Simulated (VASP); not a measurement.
# TiCo in VASP: further runs

TiCo is run at these levels: PBE; tasks: single point.

Program: VASP 6.6.1. These are calculated values, not measurements. Logs are shortened: lines on timing, memory, paths and dates and some standing lists are left out, and cuts for length are marked.

## 1. The cell of the first run

The cell holds a disordered packing, 16 atoms: a = 6.212 Å, b = 6.332 Å, c = 6.284 Å, α = 92.24°, β = 88.95°, γ = 90.44°.

## 2. Single point, PBE

INCAR reads:

```
PREC = Accurate ; ENCUT = 400
EDIFF = 1E-6 ; ISMEAR = -1
SIGMA = 0.2396 ; LREAL = Auto
LASPH = T ; NELM = 120
ALGO = Normal ; ISIF = 2
LWAVE = F ; LCHARG = T
GGA = PE ; LELF = T
LVHAR = T ; ISYM = -1
NBANDS = 98 ; GGA_COMPAT = F
```

KPOINTS reads:

```
explicit points
1
Reciprocal
  0.25000000   0.25000000   0.25000000 1
```

POSCAR reads:

```
TiCo
1.0
    6.2119360000     -0.0237870000      0.0571590000
   -0.0237870000      6.3309150000     -0.1234120000
    0.0571590000     -0.1234120000      6.2827850000
Ti Co
8 8
Direct
    0.0102946623      0.4461245338      0.8803894592
    0.1799358107      0.5750974991      0.3097693111
    0.0808197715      0.0352542502      0.1357501841
    0.2624882470      0.1763906278      0.5392608779
    0.4252182678      0.4278912976      0.8362214957
    0.4942886808      0.9058262798      0.2149834486
    0.6704427912      0.7460920198      0.8125331153
    0.7064522275      0.1472752197      0.5967776116
    0.4274724418      0.7801783777      0.5261052983
    0.8581014217      0.6000325593      0.2143995058
    0.9514757330      0.7417024014      0.5483916090
    0.4833969421      0.2981680455      0.1794233018
    0.4769639271      0.0630596236      0.8441122103
    0.7959296136      0.1571581245      0.1860511951
    0.2179040894      0.7558409829      0.8981600783
    0.6955279517      0.5116466303      0.5135222122
```

Potentials or basis: VASP PAW PBE potentials, release 64 (Ti_sv, Co).

Launch:

```bash
$ cat potpaw_PBE.64/Ti_sv/POTCAR potpaw_PBE.64/Co/POTCAR > POTCAR
$ mpirun -np 1 vasp_std > vasp.out
```

OUTCAR:

```text
PREC = Accurate
   ENCUT = 400
   EDIFF = 1E-6
   ISMEAR = -1
   LREAL = Auto
   LASPH = T
   NELM = 120
   ISIF = 2
   GGA = PE
   ISYM = -1

 ion  position               nearest neighbor table
   1  0.010  0.446  0.880-  15 2.34  10 2.46   5 2.59  11 2.89   7 2.90  14 2.99
   2  0.180  0.575  0.310-  10 2.11  11 2.28   9 2.41  12 2.68  15 2.87
   3  0.081  0.035  0.136-  14 1.95  15 2.42   6 2.76   4 2.90  12 3.00
   4  0.262  0.176  0.539-  13 2.49   5 2.62   9 2.72  12 2.76   8 2.80   3 2.90
   5  0.425  0.428  0.836-  13 2.34  12 2.37  15 2.47   7 2.52   1 2.59   4 2.62  16 2.68   8 2.87
                             9 3.02
   6  0.494  0.906  0.215-   9 2.17  14 2.46  12 2.50  13 2.57   3 2.76  15 2.79   7 2.89  10 2.99

   7  0.670  0.746  0.813-  13 2.35  16 2.35  11 2.39   9 2.39   5 2.52  15 2.85   6 2.89   1 2.90
                            10 2.98
   8  0.706  0.147  0.597-  13 2.17  16 2.39  14 2.63   4 2.80   5 2.87   9 2.91  11 3.00
   9  0.427  0.780  0.526-   6 2.17  16 2.39   7 2.39   2 2.41  13 2.65  15 2.66   4 2.72   8 2.91
                            11 2.97   5 3.02
  10  0.858  0.600  0.214-   2 2.11  16 2.21  11 2.33   1 2.46  14 2.83   7 2.98   6 2.99  12 3.01

  11  0.951  0.742  0.548-  16 2.16   2 2.28  10 2.33   7 2.39  15 2.77   1 2.89   9 2.97   8 3.00

  12  0.483  0.298  0.179-  14 2.15   5 2.37   6 2.50  13 2.53   2 2.68   4 2.76  16 2.80   3 3.00
                            10 3.01
  13  0.477  0.063  0.844-   8 2.17   5 2.34   7 2.35   4 2.49  12 2.53  15 2.54   6 2.57   9 2.65
                            14 2.99
  14  0.796  0.157  0.186-   3 1.95  12 2.15   6 2.46   8 2.63  10 2.83  13 2.99   1 2.99  16 3.05

  15  0.218  0.756  0.898-   1 2.34   3 2.42   5 2.47  13 2.54   9 2.66  11 2.77   6 2.79   7 2.85
                             2 2.87
  16  0.696  0.512  0.514-  11 2.16  10 2.21   7 2.35   9 2.39   8 2.39   5 2.68  12 2.80  14 3.05

IMPORTANT INFORMATION: All symmetrisations will be switched off!
NOSYMM: (Re-)initialisation of all symmetry stuff for point group C_1.

----------------------------------------------------------------------------------------

                                     Primitive cell

  volume of cell :     246.9661

  direct lattice vectors                    reciprocal lattice vectors
     6.211936000 -0.023787000  0.057159000     0.160995990  0.000576575 -0.001453370
    -0.023787000  6.330915000 -0.123412000     0.000576575  0.158017621  0.003098676
     0.057159000 -0.123412000  6.282785000    -0.001453370  0.003098676  0.159239173

  length of vectors
     6.212244509  6.332162433  6.284256919     0.161003583  0.158049052  0.159275950

  position of ions in fractional coordinates (direct lattice)
     0.010294662  0.446124534  0.880389459
     0.179935811  0.575097499  0.309769311
     0.080819772  0.035254250  0.135750184
     0.262488247  0.176390628  0.539260878
     0.425218268  0.427891298  0.836221496
     0.494288681  0.905826280  0.214983449
[... 8 lines left out ...]
     0.217904089  0.755840983  0.898160078
     0.695527952  0.511646630  0.513522212

  ion indices of the primitive-cell ions
   primitive index   ion index
                 1           1
                 2           2
                 3           3
                 4           4
                 5           5
                 6           6
[... 8 lines left out ...]
                15          15
                16          16

----------------------------------------------------------------------------------------

 KPOINTS: explicit points

Read explicit list of k-points.

 Found      1 k-points:

 Following reciprocal coordinates:
            Coordinates               Weight
  0.250000  0.250000  0.250000      1.000000
   k-points           NKPTS =      1   k-points in BZ     NKDIM =      1   number of bands    NBANDS=     98
   number of dos      NEDOS =    301   number of ions     NIONS =     16
   total plane-waves  NPLWV =  74088
   dimension x,y,z NGX =    42 NGY =   42 NGZ =   42
   dimension x,y,z NGXF=    84 NGYF=   84 NGZF=   84
   ions per type =               8   8
   NGX,Y,Z   is equivalent  to a cutoff of  11.24, 11.03, 11.11 a.u.
   NGXF,Y,Z  is equivalent  to a cutoff of  22.48, 22.05, 22.22 a.u.
 SYSTEM =  unknown system
   PREC   = accura    normal or accurate (medium, high low for compatibility)
   ISTART =      0    job   : 0-new  1-cont  2-samecut
   ICHARG =      2    charge: 1-file 2-atom 10-const
   ISPIN  =      1    spin polarized calculation?
   LNONCOLLINEAR =      F non collinear calculations
   LSORBIT =      F    spin-orbit coupling
   LASPH  =      T    aspherical Exc in radial PAW
   ENCUT  =  400.0 eV  29.40 Ry    5.42 a.u.  10.13 10.33 10.25*2*pi/ulx,y,z
   NELM   =    120;   NELMIN=  2; NELMDL= -5     # of ELM steps
   EDIFF  = 0.1E-05   stopping-criterion for ELM
   LREAL  =      T    real-space projection
   EDIFFG = 0.1E-04   stopping-criterion for IOM
   NSW    =      0    number of steps for IOM
   IBRION =     -1    ionic relax: 0-MD 1-quasi-New 2-CG
   NFREE  =      0    steps in history (QN), initial steepest desc. (CG)
   ISIF   =      2    stress and relaxation
   ISYM   =     -1    0-nonsym 1-usesym 2-fastsym
   POTIM  = 0.5000    time-step for ionic-motion
   TEBEG  =    0.0;   TEEND  =   0.0 temperature during run
   PSTRESS=    0.0 pullay stress
   NELECT =     168.0000    total number of electrons
   NUPDOWN=      -1.0000    fix difference up-down
   EMIN   =  10.00;   EMAX   =-10.00  energy-range for DOS
   EFERMI =   0.00;   METHOD = LEGACY
   ISMEAR =    -1;   SIGMA  =   0.24  broadening in eV -4-tet -1-fermi 0-gaus
   EFERMI_NEDOS =   21; number of points for ismear=-14 and -15
   IALGO  =     38    algorithm
   IMIX   =      4    mixing-type and parameters
     AMIX     =   0.40;   BMIX     =  1.00
     AMIX_MAG =   1.60;   BMIX_MAG =  1.00
  volume/ion in A,a.u.               =      15.44       104.16
  Fermi-wavevector in a.u.,A,eV,Ry     =   1.439789  2.720807 28.204770  2.072992
  Thomas-Fermi vector in A             =   2.558605
   LORBIT       =      0    0 simple, 1 ext, 2 COOP (PROOUT), +10 PAW based schemes
   GGA     = PE    functional components
   LHFCALC =     F    Hartree Fock is set to
   AEXX    =    0.0000 exact exchange contribution
   IVDW    =     0    specifies the selected vdW correction
   LEPSILON=     F    determine dielectric tensor
   LRPA    =     F    only Hartree local field effects (RPA)
 non-spin polarized calculation
  energy-cutoff  :      400.00
  volume of cell :      246.97
 maximum number of plane-waves:      4482
 NGX is ok and might be reduce to    40
   NGX = 21   NGY = 21   NGZ = 21

 number of electron     168.0000016 magnetization

 Free energy of the ion-electron system (eV)
  ---------------------------------------------------
  ext. energy  EPLUGINS =         0.00000000
  ---------------------------------------------------
  free energy    TOTEN  =      -115.86173642 eV

  energy without entropy =     -111.96652137  energy(sigma->0) =     -113.91412889

 E-fermi :   7.9594     XC(G=0): -11.6205

 val. band max:        7.9287081633   @ k =   0.2500   0.2500   0.2500
 cond. band min:       8.0296167005   @ k =   0.2500   0.2500   0.2500
 fundamental gap:      0.1009085372
 Fermi energy:         7.9593672863

 k-point     1 :       0.2500    0.2500    0.2500
  band No.  band energies     occupation
      1     -49.0273      2.00000
      2     -48.9760      2.00000
      3     -48.9623      2.00000
      4     -48.9356      2.00000
      5     -48.9076      2.00000
      6     -48.8109      2.00000
[... 88 lines left out ...]
     95       8.9467      0.03194
     96       9.0093      0.02469
 [bands above 96 left out]

------------------------ aborting loop because EDIFF is reached ----------------------------------------

  FORCE on cell =-STRESS in cart. coord.  units (eV):
  Direction    XX          YY          ZZ          XY          YZ          ZX
  --------------------------------------------------------------------------------------
  -------------------------------------------------------------------------------------
  Total        3.9332764     -1.7899112     -5.0789778     -2.7355157      3.6502216     -2.3253332
  in kB       25.5168906    -11.6119396    -32.9495586    -17.7464910     23.6805903    -15.0854575
  external PRESSURE =      -6.3482025 kB  Pullay stress =       0.0000000 kB

 VOLUME and BASIS-vectors are now :
 -----------------------------------------------------------------------------
  energy-cutoff  :      400.00
  volume of cell :      246.97
      direct lattice vectors                 reciprocal lattice vectors
     6.211936000 -0.023787000  0.057159000     0.160995990  0.000576575 -0.001453370
    -0.023787000  6.330915000 -0.123412000     0.000576575  0.158017621  0.003098676
     0.057159000 -0.123412000  6.282785000    -0.001453370  0.003098676  0.159239173

 POSITION                                       TOTAL-FORCE (eV/Angst)
 -----------------------------------------------------------------------------------
      0.10366      2.71548      5.47683        -1.454865     -0.207720     -0.474857
      1.12178      3.59838      1.88552         1.629940     -0.994103     -0.331016
      0.50897      0.20452      0.85316         1.160782     -1.213979     -0.624025
      1.65719      1.04392      3.38130        -0.759954     -1.041251     -0.323332
      2.67905      2.59563      5.22530        -0.035116      0.886276      0.590643
      3.06123      5.69642      1.26716         0.878825     -0.796743     -0.243078
[... 8 lines left out ...]
      1.38696      4.66914      5.56212        -0.041271      0.142973     -0.528053
      4.33776      3.15927      3.20296        -1.683899     -2.171924      0.043397
 -----------------------------------------------------------------------------------
    total drift:                               -0.010343      0.004289      0.005007

  FREE ENERGIE OF THE ION-ELECTRON SYSTEM (eV)
  ---------------------------------------------------
  free  energy   TOTEN  =      -115.8617364151 eV

  energy  without entropy=     -111.9665213664  energy(sigma->0) =     -113.91412889
```

Run time: 3.2 min. Hardware: 1 thread of AMD EPYC 7R43 (Zen 3), shared host; peak memory 0.22 GiB.

What came out:

| Item | Value |
| --- | --- |
| Free energy | -115.8617 eV |
| Pressure | -0.6 GPa |
| Largest force | 3.074 eV/Å |

Forces on the atoms (eV/Å):
```
Ti  -1.455 -0.208 -0.475
Ti   1.630 -0.994 -0.331
Ti   1.161 -1.214 -0.624
Ti  -0.760 -1.041 -0.323
Ti  -0.035  0.886  0.591
Ti   0.879 -0.797 -0.243
Ti   1.884  0.596  1.208
Ti   1.906 -0.478 -1.123
Co  -1.071  0.321  1.237
Co  -1.593  0.520 -2.505
Co   1.641  2.364  1.079
Co  -1.754  0.722  1.152
Co  -0.975 -0.256  0.873
Co   0.267  1.607 -0.031
Co  -0.041  0.143 -0.528
Co  -1.684 -2.172  0.043
```

Stress tensor (GPa, compression positive):
```
 2.55 -1.77 -1.51
-1.77 -1.16  2.37
-1.51  2.37 -3.29
```

Levels at points of the mesh, in eV from the Fermi level:
```
           k point  band 80  band 81  band 82  band 83  band 84  band 85  band 86  band 87  band 88  band 89
(0.25, 0.25, 0.25)    -0.48    -0.35    -0.28    -0.16    -0.03     0.07     0.16     0.22     0.37     0.45
```

Caveat: atoms lie so close that the PAW spheres overlap strongly, which falsifies energies and pressures; the atoms stand as in a frame of molecular dynamics; the run has no spin polarisation. Spin polarisation is off, so any magnetic state and its effect on volume and gap are missing.

[end of part 1 of 3]
